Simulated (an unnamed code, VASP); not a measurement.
**WS2: VASP beside the unnamed code**

POSCAR

```
WS2
1.0
    1.5000503651      0.8660544821      6.4714965000
   -1.5000503651      0.8660544821      6.4714965000
    0.0000000000     -1.7321089641      6.4714965000
W S
1 2
Direct
    0.0000000000      0.0000000000      0.0000000000
    0.7503000000      0.7503000000      0.7503000000
    0.5810000000      0.5810000000      0.5810000000
```

The input INCAR.step1:

```
ALGO     = Normal         # electronic algorithm
EDIFF    = 1E-4           # SCF threshold, eV
ENCUT    = 520            # plane-wave cutoff, eV
GGA      = PE             # functional
ISMEAR   = 0              # smearing method
LASPH    = T              # aspherical terms in the spheres
LCHARG   = F              # write CHGCAR
LREAL    = F              # projectors in reciprocal space
LWAVE    = T              # write WAVECAR
NBANDS   = 20             # bands
NELM     = 80             # most SCF steps
PREC     = Accurate       # precision mode
SIGMA    = 0.05           # smearing width, eV
```

The input INCAR.step2:

```
ALGO     = Normal         # electronic algorithm
EDIFF    = 1E-6           # SCF threshold, eV
ENCUT    = 520            # plane-wave cutoff, eV
ISIF     = 2              # what is computed and relaxed
ISMEAR   = 0              # smearing method
ISTART   = 1            
LASPH    = T              # aspherical terms in the spheres
LCHARG   = F              # write CHGCAR
LMIXTAU  = T            
LREAL    = F              # projectors in reciprocal space
LWAVE    = F              # write WAVECAR
METAGGA  = R2SCAN         # meta-GGA
NBANDS   = 20             # bands
NELM     = 80             # most SCF steps
PREC     = Accurate       # precision mode
SIGMA    = 0.05           # smearing width, eV
```

The input KPOINTS:

```
k-points
0
Gamma
  12 12 12
```

Input for the unnamed code:

```yaml
crystal:
  lattice:
    - [1.5000503651, 0.8660544821, 6.4714965]
    - [-1.5000503651, 0.8660544821, 6.4714965]
    - [0.0, -1.7321089641, 6.4714965]
  atoms:
    - { symbol: W, position: [0.0, 0.0, 0.0] }
    - { symbol: S, position: [0.7503, 0.7503, 0.7503] }
    - { symbol: S, position: [0.581, 0.581, 0.581] }
basis:
  ecutwfc: 500
kpoints:
  mp_grid: { grid: [12, 12, 12] }
hamiltonian:
  xc: r2scan
scf:
  occupations: { method: gaussian, width: 0.05 }
output:
  forces: true
  stress: true
  eigenvalues: true
```

Change from the starting cell: strain -0.050 along x and y, +0.050 along z, atoms carried along.

Alike in both runs: task single point; functional r2SCAN; k mesh 12 × 12 × 12; occupations gaussian, width 0.05 eV; no spin polarisation.

```csv
,VASP,unnamed code
version,VASP 6.6.1,unnamed code
potentials or method,"VASP PAW PBE potentials, release 64 (W_sv, S)","scalar-relativistic, plane waves, PAW"
plane-wave cutoff (eV),520,500
valence electrons in the cell,26,26
```

|  | VASP | unnamed code | unnamed code less VASP |
| --- | --- | --- | --- |
| gap on the k mesh at the Fermi level (eV) | 1.43 | 1.44 | +0.005 |
| least direct gap on the mesh (eV) | 2.38 | 2.38 | +0.001 |
| pressure (GPa) | 12.8 | 12.5 | -0.28 |
| traceless stress, the component that is largest in VASP (GPa) | -15.48 | -15.41 | +0.074 |
| rms of the force components (eV/Å) | 0.339 | 0.347 | +0.0081 |

VASP's potentials were made for PBE, not for r2SCAN. Atom by atom the forces differ by 0.014 eV/Å (rms over components).

Spin-orbit coupling is off throughout.

How long it took:

|  | VASP | unnamed code |
| --- | --- | --- |
| wall time | not given | 58 s |
| run on | 1 core | 1 thread |
| processor | Intel Xeon Platinum 8175M (Skylake/Cascade Lake) | Intel Xeon at 2.5 GHz (Skylake/Cascade Lake) |
| launch command | `mpirun -np 1 vasp_std > vasp.out` | `dft run input.yaml --threads 1 --pin off --max-ram 2560MiB --backend cpu --events-out ev --progress --plain --runs-dir out` |

Each run was timed once on a shared host, so it is rough. A run may also have computed things that aren't shown. The unnamed code was a development build.
